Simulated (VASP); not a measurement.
Wanted: the native input for a VASP 6.6.1 run.

| Item | Value |
| --- | --- |
| Task | single point |
| Functional | PBE |
| Potentials or basis | VASP PAW PBE potentials, release 64 (Ra_sv, Se) |
| Cutoff | 500 eV |
| k mesh | 4 × 4 × 4 |
| Occupations | gaussian, width 0.1 eV |
| Spin | no spin polarisation |
| Dipole correction | no |
| Further INCAR settings | ALGO = Normal; EDIFF = 1e-06; NBANDS = 15 |

The structure of RaSe lies in POSCAR:

```
RaSe
1.0
    0.0000000000      3.7024649754      3.7024649754
    3.7024649754      0.0000000000      3.7024649754
    3.7024649754      3.7024649754      0.0000000000
Ra Se
1 1
Direct
    0.5000000000      0.5000000000      0.5000000000
    0.0000000000      0.0000000000      0.0000000000
```

The input as run:

INCAR

```
SYSTEM = RaSe
PREC = Accurate
ENCUT = 500
EDIFF = 1E-6
ISMEAR = 0
SIGMA = 0.1
LREAL = .False.
LASPH = .True.
NELM = 120
ALGO = Normal
ISIF = 2
LWAVE = .False.
LCHARG = .True.
GGA = PE
LELF = .True.
LVHAR = .True.
NBANDS = 15
GGA_COMPAT = .False.
```

KPOINTS

```
regular mesh
0
Gamma
  4 4 4
  0 0 0
```

Potentials or basis: VASP PAW PBE potentials, release 64 (Ra_sv, Se).

Run with:

```console
$ cat potpaw_PBE.64/Ra_sv/POTCAR potpaw_PBE.64/Se/POTCAR > POTCAR
$ mpirun -np 1 vasp_std > vasp.out
```

It gave:

The pressure is -4.6 GPa and the band gap on the k mesh is 1.63 eV.

Caveat: the cell stands under tension; spin-orbit coupling is left out, which moves the levels of the heavy elements.

It took 17 s on 1 thread of Intel(R) Xeon(R) Platinum 8559C (Emerald Rapids), with other jobs on the host, peak memory 0.24 GiB.
